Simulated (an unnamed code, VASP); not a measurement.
GaN in VASP and in the unnamed code

INCAR

```
SYSTEM = GaN
PREC = Accurate ; ENCUT = 520
EDIFF = 1E-7 ; ISMEAR = 0
SIGMA = 0.05 ; LREAL = Auto
LASPH = .True. ; NELM = 60
ALGO = Normal ; ISIF = 2
LWAVE = .False. ; LCHARG = .False.
GGA = PE ; NBANDS = 86
```

Contents of KPOINTS:

```
regular mesh
0
Gamma
  8 5 3
  0 0 0
```

File POSCAR:

```
GaN
1.0
    1.6092144556     -2.7872411973      0.0000000000
    0.0000000000      0.0000000000     -5.2430304416
    9.6552867333      5.5744823947     -0.4367444358
Ga N
8 8
Direct
    0.5000000000     -0.0685483537      0.8333333333
    1.0000000000     -0.0060733537      0.0833333333
    0.5000000000     -0.0268983537      0.3333333333
    0.0000000000     -0.0477233537      0.5833333333
    1.0000000000      0.4245099797      0.9166666667
    0.5000000000      0.4869849797      0.1666666667
    1.0000000000      0.4661599797      0.4166666667
    0.5000000000      0.4453349797      0.6666666667
    0.5000000000      0.5547150203      0.8333333333
    1.0000000000      0.6171900203      0.0833333333
    0.5000000000      0.5963650203      0.3333333333
    0.0000000000      0.5755400203      0.5833333333
    1.0000000000      0.0477733537      0.9166666667
    0.5000000000      0.1102483537      0.1666666667
    1.0000000000      0.0894233537      0.4166666667
    0.5000000000      0.0685983537      0.6666666667
```

Input for the unnamed code:

```yaml
crystal:
  lattice:
    - [1.6092144556, -2.7872411973, 0.0]
    - [0.0, 0.0, -5.2430304416]
    - [9.6552867333, 5.5744823947, -0.4367444358]
  atoms:
    - { symbol: Ga, position: [0.5, -0.0685483537, 0.8333333333] }
    - { symbol: Ga, position: [1.0, -0.0060733537, 0.0833333333] }
    - { symbol: Ga, position: [0.5, -0.0268983537, 0.3333333333] }
    - { symbol: Ga, position: [0.0, -0.0477233537, 0.5833333333] }
    - { symbol: Ga, position: [1.0, 0.4245099797, 0.9166666667] }
    - { symbol: Ga, position: [0.5, 0.4869849797, 0.1666666667] }
    - { symbol: Ga, position: [1.0, 0.4661599797, 0.4166666667] }
    - { symbol: Ga, position: [0.5, 0.4453349797, 0.6666666667] }
    - { symbol: "N", position: [0.5, 0.5547150203, 0.8333333333] }
    - { symbol: "N", position: [1.0, 0.6171900203, 0.0833333333] }
    - { symbol: "N", position: [0.5, 0.5963650203, 0.3333333333] }
    - { symbol: "N", position: [0.0, 0.5755400203, 0.5833333333] }
    - { symbol: "N", position: [1.0, 0.0477733537, 0.9166666667] }
    - { symbol: "N", position: [0.5, 0.1102483537, 0.1666666667] }
    - { symbol: "N", position: [1.0, 0.0894233537, 0.4166666667] }
    - { symbol: "N", position: [0.5, 0.0685983537, 0.6666666667] }
basis:
  ecutwfc: 420
kpoints:
  mp_grid: { grid: [8, 5, 3] }
hamiltonian:
  xc: pbe
scf:
  occupations: { method: gaussian, width: 0.05 }
output:
  forces: true
  stress: true
  eigenvalues: true
```

Alike in both runs: task single point; functional PBE; k mesh 8 × 5 × 3; occupations gaussian, width 0.05 eV; no spin polarisation.

|  | VASP | unnamed code |
| --- | --- | --- |
| version | VASP 6.6.1 | unnamed code |
| potentials or method | VASP PAW PBE potentials, release 64 (Ga_d, N), cutoff 520 eV | scalar-relativistic, plane waves, PAW |
| valence electrons in the cell | 144 | 144 |

The unnamed code gave:

```
gap on the k mesh at the Fermi level (eV)                     : 1.46
least direct gap on the mesh (eV)                             : 1.46
pressure (GPa)                                                : 0.3
traceless stress, the component that is largest in VASP (GPa) : 3.17
rms of the force components (eV/Å)                            : 0.469
```

Q: Which values does VASP return?

A: gap on the k mesh at the Fermi level (eV): 1.47; least direct gap on the mesh (eV): 1.47; pressure (GPa): 0.4; traceless stress, the component that is largest in VASP (GPa): 3.17; rms of the force components (eV/Å): 0.467.

Atom by atom the forces differ by 0.005 eV/Å (rms over components).

How long it took:

|  | VASP | unnamed code |
| --- | --- | --- |
| wall time | not given | 38 s |
| run on | 1 core | 2 threads |
| processor | Intel Xeon 8259CL | Arm Neoverse V1 |
| launch command | `mpirun -np 1 vasp_std > vasp.out` | `dft run input.yaml --threads 2 --pin off --max-ram 5120MiB --backend cpu --events-out ev --progress --plain --runs-dir out` |

Each run was timed once on a host shared with other jobs, which can slow it. A run may also have computed things that aren't shown. The unnamed code was a development build.
